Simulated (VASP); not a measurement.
Wanted: the native input for a VASP 6.6.1 run.

```
Task                   : single point
Functional             : PBE
Potentials or basis    : VASP PAW PBE potentials, release 64 (N)
Cutoff                 : 520 eV
k mesh                 : 10 × 10 × 10
Occupations            : fermi-dirac, width 0.08 eV
Spin                   : no spin polarisation
Dipole correction      : no
Further INCAR settings : ALGO = Normal; EDIFF = 1e-06; NBANDS = 12
```

The structure of N lies in POSCAR:

```
N
1.0
    0.0000000000      2.0920680405      2.0920680405
    2.0920680405      0.0000000000      2.0920680405
    2.0920680405      2.0920680405      0.0000000000
N
2
Direct
    0.0000000000      0.0000000000      0.0000000000
    0.2500000000      0.2500000000      0.2500000000
```

One way to write it, as run:

INCAR

```
SYSTEM = N
ALGO     = Normal         ! electronic algorithm
EDIFF    = 1E-6           ! SCF threshold, eV
ENCUT    = 520            ! plane-wave cutoff, eV
GGA      = PE             ! functional
ISIF     = 2              ! what is computed and relaxed
ISMEAR   = -1             ! smearing method
LASPH    = .TRUE.         ! aspherical terms in the spheres
LCHARG   = .FALSE.        ! write CHGCAR
LREAL    = .FALSE.        ! projectors in reciprocal space
LWAVE    = .FALSE.        ! write WAVECAR
NBANDS   = 12             ! bands
NELM     = 60             ! most SCF steps
PREC     = Accurate       ! precision mode
SIGMA    = 0.08           ! smearing width, eV
```

KPOINTS

```
k-points
0
G
  10 10 10
  0 0 0
```

Potentials or basis: VASP PAW PBE potentials, release 64 (N).

The run is started by

```sh
$ cat potpaw_PBE.64/N/POTCAR > POTCAR
$ mpirun -np 1 vasp_std > vasp.out
```

It gave:

- Pressure: 0.6 GPa
- Band gap on the k mesh: zero (bands 5 and 6 overlap by 1.54 eV)

Wall time 13 s on 1 thread of Intel Xeon 8259CL, with other jobs on the host, peak memory 0.13 GiB.
